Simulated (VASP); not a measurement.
# InP in VASP: notebook

InP is run at these levels: LDA; tasks: single point.

All numbers are computed with VASP 6.6.1; they aren't measurements. Logs are shortened: lines on timing, memory, paths and dates and some standing lists are left out, and cuts for length are marked.

## (1) The cell of the first run

The cell holds a slab with vacuum, 2 atoms: a = 4.278 Å, b = 4.278 Å, c = 28.000 Å, α = 90.00°, β = 90.00°, γ = 120.00°.

## (2) Single point, LDA

File INCAR:

```
SYSTEM = InP
PREC = Accurate ; ENCUT = 400
EDIFF = 1E-6 ; ISMEAR = 0
SIGMA = 0.02 ; LREAL = .FALSE.
LASPH = .TRUE. ; NELM = 120
ALGO = Normal ; ISIF = 2
LWAVE = .FALSE. ; LCHARG = .FALSE.
LDIPOL = .TRUE. ; IDIPOL = 3
DIPOL = 0.5 0.5 0.500 ; NBANDS = 16
GGA_COMPAT = .FALSE. ; NELMDL = -8
```

File KPOINTS:

```
regular mesh
0
G
  9 9 1
  0 0 0
```

File POSCAR:

```
InP
1.0
    4.2780000000      0.0000000000      0.0000000000
   -2.1390000000      3.7048566774      0.0000000000
    0.0000000000      0.0000000000     28.0000000000
In P
1 1
Direct
    0.3333333333      0.6666666667      0.5025535714
    0.6666666667      0.3333333333      0.4974464286
```

Potentials or basis: VASP PAW LDA potentials, release 64 (In_d, P).

Command:

```bash
$ cat potpaw_LDA.64/In_d/POTCAR potpaw_LDA.64/P/POTCAR > POTCAR
$ mpirun -np 1 vasp_std > vasp.out
```

OUTCAR:

```text
SYSTEM = InP
   PREC = Accurate
   ENCUT = 400
   EDIFF = 1E-6
   ISMEAR = 0
   LREAL = .FALSE.
   LASPH = .TRUE.
   NELM = 120
   ISIF = 2
   NELMDL = -8

 ion  position               nearest neighbor table
   1  0.333  0.667  0.503-   2 2.47   2 2.47   2 2.47
   2  0.667  0.333  0.497-   1 2.47   1 2.47   1 2.47

  LATTYP: Found a hexagonal cell.
 ALAT       =     4.2780000000
 C/A-ratio  =     6.5451145395

  Lattice vectors:

 A1 = (   4.2780000000,   0.0000000000,   0.0000000000)
 A2 = (  -2.1390000000,   3.7048566774,   0.0000000000)
 A3 = (   0.0000000000,   0.0000000000,  28.0000000000)

Analysis of symmetry for initial positions (statically):
=====================================================================
 Subroutine PRICEL returns:
 Original cell was already a primitive cell.

 Routine SETGRP: Setting up the symmetry group for a
 hexagonal supercell.

 Subroutine GETGRP returns: Found  6 space group operations
 (whereof  6 operations were pure point group operations)
 out of a pool of 24 trial point group operations.

The static configuration has the point symmetry C_3v.

Analysis of symmetry for dynamics (positions and initial velocities):
=====================================================================
 Subroutine PRICEL returns:
 Original cell was already a primitive cell.

 Routine SETGRP: Setting up the symmetry group for a
 hexagonal supercell.

 Subroutine GETGRP returns: Found  6 space group operations
 (whereof  6 operations were pure point group operations)
 out of a pool of 24 trial point group operations.

The dynamic configuration has the point symmetry C_3v.

 Subroutine INISYM returns: Found  6 space group operations
 (whereof  6 operations are pure point group operations),
 and found     1 'primitive' translations

----------------------------------------------------------------------------------------

                                     Primitive cell

  volume of cell :     443.7826

  direct lattice vectors                    reciprocal lattice vectors
     4.278000000  0.000000000  0.000000000     0.233754091  0.134957987  0.000000000
    -2.139000000  3.704856677  0.000000000     0.000000000  0.269915974  0.000000000
     0.000000000  0.000000000 28.000000000     0.000000000  0.000000000  0.035714286

  length of vectors
     4.278000000  4.278000000 28.000000000     0.269915974  0.269915974  0.035714286

  position of ions in fractional coordinates (direct lattice)
     0.333333333  0.666666667  0.502553571
     0.666666667  0.333333333  0.497446429

  ion indices of the primitive-cell ions
   primitive index   ion index
                 1           1
                 2           2

----------------------------------------------------------------------------------------

 KPOINTS: regular mesh

Automatic generation of k-mesh.
 Grid dimensions read from file:
 generate k-points for:    9    9    1

 Generating k-lattice:

  Cartesian coordinates                     Fractional coordinates (reciprocal lattice)
     0.025972677  0.014995332  0.000000000     0.111111111  0.000000000  0.000000000
     0.000000000  0.029990664  0.000000000     0.000000000  0.111111111  0.000000000
     0.000000000  0.000000000  0.035714286     0.000000000  0.000000000  1.000000000

  Length of vectors
     0.029990664  0.029990664  0.035714286

  Shift w.r.t. Gamma in fractional coordinates (k-lattice)
     0.000000000  0.000000000  0.000000000

 Subroutine IBZKPT returns following result:
 ===========================================

 Found     12 irreducible k-points:

 Following reciprocal coordinates:
            Coordinates               Weight
  0.000000  0.000000  0.000000      1.000000
  0.111111  0.000000  0.000000      6.000000
  0.222222  0.000000  0.000000      6.000000
  0.333333  0.000000  0.000000      6.000000
  0.444444  0.000000  0.000000      6.000000
  0.111111  0.111111  0.000000      6.000000
  0.222222  0.111111  0.000000     12.000000
  0.333333  0.111111  0.000000     12.000000
  0.444444  0.111111  0.000000      6.000000
  0.222222  0.222222  0.000000      6.000000
  0.333333  0.222222  0.000000     12.000000
  0.333333  0.333333  0.000000      2.000000
   k-points           NKPTS =     12   k-points in BZ     NKDIM =     12   number of bands    NBANDS=     16
   number of dos      NEDOS =    301   number of ions     NIONS =      2
   total plane-waves  NPLWV = 150528
   dimension x,y,z NGX =    28 NGY =   28 NGZ =  192
   dimension x,y,z NGXF=    56 NGYF=   56 NGZF=  384
   ions per type =               1   1
   NGX,Y,Z   is equivalent  to a cutoff of  10.88, 10.88, 11.40 a.u.
   NGXF,Y,Z  is equivalent  to a cutoff of  21.76, 21.76, 22.80 a.u.
 SYSTEM =  InP
   PREC   = accura    normal or accurate (medium, high low for compatibility)
   ISTART =      0    job   : 0-new  1-cont  2-samecut
   ICHARG =      2    charge: 1-file 2-atom 10-const
   ISPIN  =      1    spin polarized calculation?
   LNONCOLLINEAR =      F non collinear calculations
   LSORBIT =      F    spin-orbit coupling
   LASPH  =      T    aspherical Exc in radial PAW
   ENCUT  =  400.0 eV  29.40 Ry    5.42 a.u.   6.98  6.98 45.66*2*pi/ulx,y,z
   NELM   =    120;   NELMIN=  2; NELMDL= -8     # of ELM steps
   EDIFF  = 0.1E-05   stopping-criterion for ELM
   LREAL  =      F    real-space projection
   EDIFFG = 0.1E-04   stopping-criterion for IOM
   NSW    =      0    number of steps for IOM
   IBRION =     -1    ionic relax: 0-MD 1-quasi-New 2-CG
   NFREE  =      0    steps in history (QN), initial steepest desc. (CG)
   ISIF   =      2    stress and relaxation
   ISYM   =      2    0-nonsym 1-usesym 2-fastsym
   POTIM  = 0.5000    time-step for ionic-motion
   TEBEG  =    0.0;   TEEND  =   0.0 temperature during run
   PSTRESS=    0.0 pullay stress
   NELECT =      18.0000    total number of electrons
   NUPDOWN=      -1.0000    fix difference up-down
   EMIN   =  10.00;   EMAX   =-10.00  energy-range for DOS
   EFERMI =   0.00;   METHOD = LEGACY
   ISMEAR =     0;   SIGMA  =   0.02  broadening in eV -4-tet -1-fermi 0-gaus
   EFERMI_NEDOS =   21; number of points for ismear=-14 and -15
   IALGO  =     38    algorithm
   IMIX   =      4    mixing-type and parameters
     AMIX     =   0.40;   BMIX     =  1.00
     AMIX_MAG =   1.60;   BMIX_MAG =  1.00
  volume/ion in A,a.u.               =     221.89      1497.40
  Fermi-wavevector in a.u.,A,eV,Ry     =   0.562482  1.062938  4.304699  0.316386
  Thomas-Fermi vector in A             =   1.599221
   LORBIT       =      0    0 simple, 1 ext, 2 COOP (PROOUT), +10 PAW based schemes
   GGA     = CA    functional components
   LHFCALC =     F    Hartree Fock is set to
   AEXX    =    0.0000 exact exchange contribution
   IVDW    =     0    specifies the selected vdW correction
   LEPSILON=     F    determine dielectric tensor
   LRPA    =     F    only Hartree local field effects (RPA)
 non-spin polarized calculation
 Gauss-broadening in eV      SIGMA  =   0.02
  energy-cutoff  :      400.00
  volume of cell :      443.78
 maximum number of plane-waves:      8109
 NGX is ok and might be reduce to    28
   NGX = 13   NGY = 13   NGZ = 91

 dipolmoment           0.000000      0.000000      0.000001 electrons x Angstroem

 number of electron      17.9999985 magnetization

 dipolmoment           0.000000      0.000000     -0.022915 electrons x Angstroem

 Free energy of the ion-electron system (eV)
  ---------------------------------------------------
  ext. energy  EPLUGINS =         0.00000000
  ---------------------------------------------------
  free energy    TOTEN  =        -8.45993694 eV

  energy without entropy =       -8.45993691  energy(sigma->0) =       -8.45993692

 E-fermi :  -4.1252     XC(G=0):  -1.5750

 val. band max:       -4.1875910903   @ k =   0.3333   0.3333   0.0000
 cond. band min:      -4.0648798377   @ k =   0.0000   0.0000   0.0000
 fundamental gap:      0.1227112526
 Fermi energy:        -4.1251584765

 k-point     1 :       0.0000    0.0000    0.0000
  band No.  band energies     occupation
      1     -18.6227      2.00000
      2     -18.4936      2.00000
      3     -18.4936      2.00000
      4     -18.3751      2.00000
      5     -18.3751      2.00000
      6     -14.4462      2.00000
[... 8 lines left out ...]
     15       1.1337      0.00000
     16       1.4277      0.00000

 k-point     2 :       0.1111    0.0000    0.0000
  band No.  band energies     occupation
      1     -18.6178      2.00000
      2     -18.4939      2.00000
      3     -18.4849      2.00000
      4     -18.3780      2.00000
      5     -18.3756      2.00000
      6     -14.3493      2.00000
[... 8 lines left out ...]
     15       1.2553      0.00000
     16       1.4799      0.00000

 k-point     3 :       0.2222    0.0000    0.0000
  band No.  band energies     occupation
      1     -18.6102      2.00000
      2     -18.4905      2.00000
      3     -18.4628      2.00000
      4     -18.3853      2.00000
      5     -18.3767      2.00000
      6     -14.0697      2.00000
[... 8 lines left out ...]
     15       1.7466      0.00000
     16       1.7550      0.00000

 k-point     4 :       0.3333    0.0000    0.0000
  band No.  band energies     occupation
      1     -18.6100      2.00000
      2     -18.4791      2.00000
      3     -18.4379      2.00000
      4     -18.3935      2.00000
      5     -18.3774      2.00000
      6     -13.6606      2.00000
[... 8 lines left out ...]
     15       2.3971      0.00000
     16       2.8238      0.00000
[... 96 lines left out ...]
 k-point    10 :       0.2222    0.2222    0.0000
  band No.  band energies     occupation
      1     -18.5944      2.00000
      2     -18.4873      2.00000
      3     -18.4307      2.00000
      4     -18.3942      2.00000
      5     -18.3807      2.00000
      6     -13.4411      2.00000
[... 8 lines left out ...]
     15       2.7328      0.00000
     16       2.8768      0.00000

 k-point    11 :       0.3333    0.2222    0.0000
  band No.  band energies     occupation
      1     -18.5873      2.00000
      2     -18.4822      2.00000
      3     -18.4262      2.00000
      4     -18.3963      2.00000
      5     -18.3829      2.00000
      6     -13.1259      2.00000
[... 8 lines left out ...]
     15       3.5402      0.00000
     16       3.5940      0.00000

 k-point    12 :       0.3333    0.3333    0.0000
  band No.  band energies     occupation
      1     -18.5766      2.00000
      2     -18.4857      2.00000
      3     -18.4278      2.00000
      4     -18.3951      2.00000
      5     -18.3859      2.00000
      6     -13.0026      2.00000
[... 8 lines left out ...]
     15       3.1493      0.00000
     16       3.7925      0.00000

------------------------ aborting loop because EDIFF is reached ----------------------------------------

 vacuum level on the upper side and lower side of the slab       (xc-potential included)        -0.135         0.122

  FORCE on cell =-STRESS in cart. coord.  units (eV):
  Direction    XX          YY          ZZ          XY          YZ          ZX
  --------------------------------------------------------------------------------------
  -------------------------------------------------------------------------------------
  Total       -2.0864643     -2.0864643     -0.0093328      0.0000000     -0.0000000      0.0000000
  in kB       -7.5327113     -7.5327113     -0.0336938      0.0000000     -0.0000000      0.0000000
  external PRESSURE =      -5.0330388 kB  Pullay stress =       0.0000000 kB

 VOLUME and BASIS-vectors are now :
 -----------------------------------------------------------------------------
  energy-cutoff  :      400.00
  volume of cell :      443.78
      direct lattice vectors                 reciprocal lattice vectors
     4.278000000  0.000000000  0.000000000     0.233754091  0.134957987  0.000000000
    -2.139000000  3.704856677  0.000000000     0.000000000  0.269915974  0.000000000
     0.000000000  0.000000000 28.000000000     0.000000000  0.000000000  0.035714286

 POSITION                                       TOTAL-FORCE (eV/Angst)
 -----------------------------------------------------------------------------------
     -0.00000      2.46990     14.07150         0.000000     -0.000000      0.054352
      2.13900      1.23495     13.92850        -0.000000      0.000000     -0.054352
 -----------------------------------------------------------------------------------
    total drift:                                0.000001     -0.000001     -0.000169

  FREE ENERGIE OF THE ION-ELECTRON SYSTEM (eV)
  ---------------------------------------------------
  free  energy   TOTEN  =        -8.4599369376 eV

  energy  without entropy=       -8.4599369055  energy(sigma->0) =       -8.45993692

 vacuum level on the upper side and lower side of the slab         1.027         1.288
```

Run time: 84 s. Hardware: 1 thread of AMD EPYC 7R43 (Zen 3), shared host; peak memory 0.28 GiB.

What came out:

| Quantity | Value |
| --- | --- |
| Free energy | -8.4599 eV |
| Largest force | 0.054 eV/Å |
| Band gap on the k mesh | 0.12 eV, indirect (least direct gap 0.77 eV) |

Forces on the atoms (eV/Å):
```
In   0.000  0.000  0.054
P    0.000  0.000 -0.054
```

Levels at points of the mesh, in eV from the valence-band top:
```
           k point  band 7  band 8  band 9  band 10  band 11  band 12
(0.00, 0.00, 0.00)   -1.75   -0.65   -0.65     0.12     4.18     4.44
```

Caveat: spin-orbit coupling is left out, which moves the levels of the heavy elements.

(Part 1 of 3 ends here.)
